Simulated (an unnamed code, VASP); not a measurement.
HfO2: VASP beside the unnamed code

POSCAR

```
HfO2
1.0
    3.2321279696      0.0000000000      0.0000000000
   -1.6160639848      2.7991049299      0.0000000000
    0.0000000000      0.0000000000     29.2760023432
Hf O
1 2
Direct
    0.0000000000      0.0000000000      0.3074190217
    0.3333333333      0.6666666667      0.3401968248
    0.6666666667      0.3333333333      0.2746412186
```

The input INCAR.step1:

```
ALGO = Normal
DIPOL = 0.5 0.5 0.307
EDIFF = 1E-4
ENCUT = 520
GGA = PE
IDIPOL = 3
ISMEAR = 0
LASPH = True
LCHARG = False
LDIPOL = True
LREAL = False
LWAVE = True
NBANDS = 18
NELM = 60
PREC = Accurate
SIGMA = 0.01
```

The input INCAR.step2:

```
ALGO = Normal
DIPOL = 0.5 0.5 0.307
EDIFF = 1E-7
ENCUT = 520
IDIPOL = 3
ISIF = 2
ISMEAR = 0
ISTART = 1
LASPH = True
LCHARG = False
LDIPOL = True
LMIXTAU = True
LREAL = False
LWAVE = False
METAGGA = R2SCAN
NBANDS = 18
NELM = 60
PREC = Accurate
SIGMA = 0.01
```

The input KPOINTS:

```
k-points
0
Gamma
  12 12 1
```

Input for the unnamed code:

```yaml
crystal:
  lattice:
    - [3.2321279696, 0.0, 0.0]
    - [-1.6160639848, 2.7991049299, 0.0]
    - [0.0, 0.0, 29.2760023432]
  atoms:
    - { symbol: Hf, position: [0.0, 0.0, 0.3074190217] }
    - { symbol: O, position: [0.3333333333, 0.6666666667, 0.3401968248] }
    - { symbol: O, position: [0.6666666667, 0.3333333333, 0.2746412186] }
  periodic: [true, true, false]
kpoints:
  mp_grid: { grid: [12, 12, 1] }
  band_path:
    path:
      - [0.0, 0.0, 0.0]
      - [0.5, 0.0, 0.0]
      - [0.3333333333, 0.3333333333, 0.0]
      - [0.3, 0.0, 0.0]
      - [0.166667, 0.166667, 0.0]
      - [0.0, 0.5, 0.0]
    npoints: 1
hamiltonian:
  xc: r2scan
scf:
  occupations: { method: fixed }
  n_extra_bands: 4
output:
  forces: true
  stress: true
  eigenvalues: true
```

Alike in both runs: task single point; functional r2SCAN; k mesh 12 × 12 × 1; no spin polarisation.

|  | VASP | unnamed code |
| --- | --- | --- |
| version | VASP 6.6.1 | unnamed code |
| potentials or method | VASP PAW PBE potentials, release 64 (Hf_pv, O) | plane waves, PAW |
| plane-wave cutoff (eV) | 520 | 500 |
| occupations | gaussian, width 0.01 eV | fixed |
| valence electrons in the cell | 22 | 38 |

```tsv
	VASP	unnamed code	unnamed code less VASP
gap on the k mesh at the Fermi level (eV)	5.48	5.47	-0.016
rms of the force components (eV/Å)	0.102	0.000	-0.1017
```

VASP's potentials were made for PBE, not for r2SCAN. Atom by atom the forces differ by 0.102 eV/Å (rms over components). VASP's potentials hold 22 valence electrons a cell and the unnamed code's 38, so a difference there can come from the potentials and not from the codes.

Spin-orbit coupling is off throughout.

Cost of the runs:

- unnamed code: 13 s of wall time on 4 threads of an AMD EPYC (Zen 3), started by `dft run input.yaml --threads 4 --pin off --max-ram 5529MiB --backend cpu --events-out ev --progress --plain --runs-dir out`.

Each time is that of a single run on a shared host, so it is rough. A run may also have computed things that aren't shown. The unnamed code was a development build. These times show the scale of the cost.
